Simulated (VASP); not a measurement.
Set up this calculation in VASP 6.6.1, as the native input.

| Item | Value |
| --- | --- |
| Task | single point |
| Functional | PBEsol |
| Potentials or basis | VASP PAW PBE potentials, release 64 (Ti_sv) |
| Cutoff | 500 eV |
| k mesh | 15 × 15 × 15 |
| Occupations | fermi-dirac, width 0.1 eV |
| Spin | no spin polarisation |
| Dipole correction | no |
| Further INCAR settings | ALGO = Normal; EDIFF = 1e-06; NBANDS = 12 |

The structure of Ti lies in POSCAR:

```
Ti
1.0
    0.0000000000      1.9894000000      2.1137026239
    1.9894000000      0.0000000000      2.1137026239
    1.9894000000      1.9894000000      0.0000000000
Ti
1
Direct
    0.0000000000      0.0000000000      0.0000000000
```

One way to write it, as run:

INCAR

```
  PREC = Accurate
  ENCUT = 500
  EDIFF = 1E-6
  ISMEAR = -1
  SIGMA = 0.1
  LREAL = F
  LASPH = T
  NELM = 120
  ALGO = Normal
  ISIF = 2
  LWAVE = F
  LCHARG = F
  GGA = PS
  NBANDS = 12
  GGA_COMPAT = F
```

KPOINTS

```
Automatic mesh
0
Gamma
  15 15 15
```

Potentials or basis: VASP PAW PBE potentials, release 64 (Ti_sv).

The run is started by

```sh
$ cat potpaw_PBE.64/Ti_sv/POTCAR > POTCAR
$ mpirun -np 1 vasp_std > vasp.out
```

It gave:

```
Pressure               : -0.4 GPa
Band gap on the k mesh : zero (bands 6 and 7 overlap by 1.24 eV)
```

Caveat: the PAW data sets were made with another functional, which shifts forces and pressure a little.

Run time: 30 s on 1 thread of Intel Xeon 8481C, on a shared host, peak memory 0.18 GiB.
